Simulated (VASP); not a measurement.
TaSi2:

```xyz
9
Lattice="4.7800 0.0000 0.0000 -2.3900 4.1396 0.0000 0.0000 0.0000 6.5640" Properties=species:S:1:pos:R:3 pbc="T T T"
Ta   -1.1950    2.0698    1.0940
Ta    1.1950    2.0698    5.4700
Ta    2.3900    0.0000    3.2820
Si    1.1949    0.6899    1.0940
Si   -1.1951    3.4497    5.4700
Si    2.3900    2.7599    3.2820
Si    1.1951    3.4497    1.0940
Si    3.5851    0.6899    5.4700
Si    0.0000    1.3797    3.2820
```

* Program: VASP 6.6.1
* Task: relaxation of cell and atoms
* Functional: r2SCAN
* Potentials or basis: VASP PAW PBE potentials, release 64 (Ta_pv, Si)
* Cutoff: 600 eV
* k mesh: 7 × 7 × 4
* Occupations: fermi-dirac, width 0.05 eV
* Spin: no spin polarisation

At the start: pressure 0.4 GPa; volume 14.43 Å³/atom.

Question: Where does the relaxation end?

Answer: Over 7 steps the energy falls by 19.4 meV/atom and the volume is 14.42 Å³/atom (-0.1 %); space group P6_222 (No. 180, to 0.1 Å) before and after.

Step by step:
```tsv
step	energy change (eV)	largest force (eV/Å)	pressure (GPa)	volume (Å³)
1	0.0000	0.8431	0.43	129.88
2	-0.1404	0.3202	-1.36	130.60
3	-0.1505	0.1253	-1.84	130.85
4	-0.1472	0.1527	3.34	127.77
5	-0.1720	0.0048	0.57	129.35
6	-0.1735	0.0011	-0.36	130.08
7	-0.1743	0.0013	-0.01	129.80
```

Final structure:
```
Ta Si
1.0
     4.77619    0.00000    0.00000
    -2.38810    4.13630    0.00000
     0.00000    0.00000    6.56998
Ta Si
3 6
Direct
  0.00000 0.50000 0.16667
  0.50000 0.50000 0.83333
  0.50000 0.00000 0.50000
  0.31729 0.15864 0.16667
  0.15864 0.84136 0.83333
  0.84136 0.68271 0.50000
  0.68271 0.84136 0.16667
  0.84136 0.15864 0.83333
  0.15864 0.31729 0.50000
```

Caveat: the PAW data sets were made with another functional, which shifts forces and pressure a little; an odd number of electrons without spin polarisation forces a metal; a magnetic or distorted state may lie lower.

Run time: the r2SCAN cell relaxation behind this (9 atoms in its input) took 39 min of wall time on one MPI rank of Intel Xeon Platinum 8259CL (Skylake/Cascade Lake). Launch command: `mpirun -np 1 vasp_std > vasp.out`. The host was shared with other jobs, which can slow a run.
